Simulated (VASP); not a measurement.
A run of VASP 6.6.1 is set up as follows.

The input INCAR:

```
PREC = Accurate
ENCUT = 400
EDIFF = 1E-6
ISMEAR = 0
SIGMA = 0.1
LREAL = False
LASPH = True
NELM = 120
ALGO = Normal
ISIF = 2
LWAVE = False
LCHARG = True
LDIPOL = True
IDIPOL = 3
DIPOL = 0.5 0.5 0.313
GGA = PS
LELF = True
LVHAR = True
LVACPOTAV = True
NBANDS = 51
GGA_COMPAT = False
NELMDL = -8
```

The input KPOINTS:

```
Automatic mesh
0
Gamma
  6 6 1
```

Contents of POSCAR:

```
Mo
1.0
    4.4256825773      0.0000000000      0.0000000000
   -2.2128412886      3.8327535410      0.0000000000
    0.0000000000      0.0000000000     19.7247696212
Mo
6
Direct
    0.6666666667      0.3333333333      0.2027907082
    0.3333333333      0.6666666667      0.2485904154
    0.0000000000      0.0000000000      0.2943901226
    0.6666666667      0.3333333333      0.3368101106
    0.3333333333      0.6666666667      0.3772266206
    0.0000000000      0.0000000000      0.4169767140
```

Potentials or basis: VASP PAW PBE potentials, release 64 (Mo_sv).

Command:

```bash
$ cat potpaw_PBE.64/Mo_sv/POTCAR > POTCAR
$ mpirun -np 1 vasp_std > vasp.out
```

Problem. Predict the largest force.

Solution. 1.533 eV/Å.

Problem. Estimate the band gap on the k mesh.

Solution. Zero (bands 42 and 43 overlap by 0.11 eV).

Forces in eV/Å, atoms in the order of the input:
```
Mo   0.000  0.000  1.533
Mo   0.000  0.000 -0.262
Mo   0.000  0.000 -1.495
Mo   0.000  0.000 -0.074
Mo   0.000  0.000  0.094
Mo   0.000  0.000  0.205
```

Caveat: the PAW data sets were made with another functional, which shifts forces and pressure a little.

Timing: the PBEsol single point behind this (6 atoms in its input) needed 3.9 min of wall time on one MPI rank of Intel Xeon 8481C. The host was shared, so the time is rough.
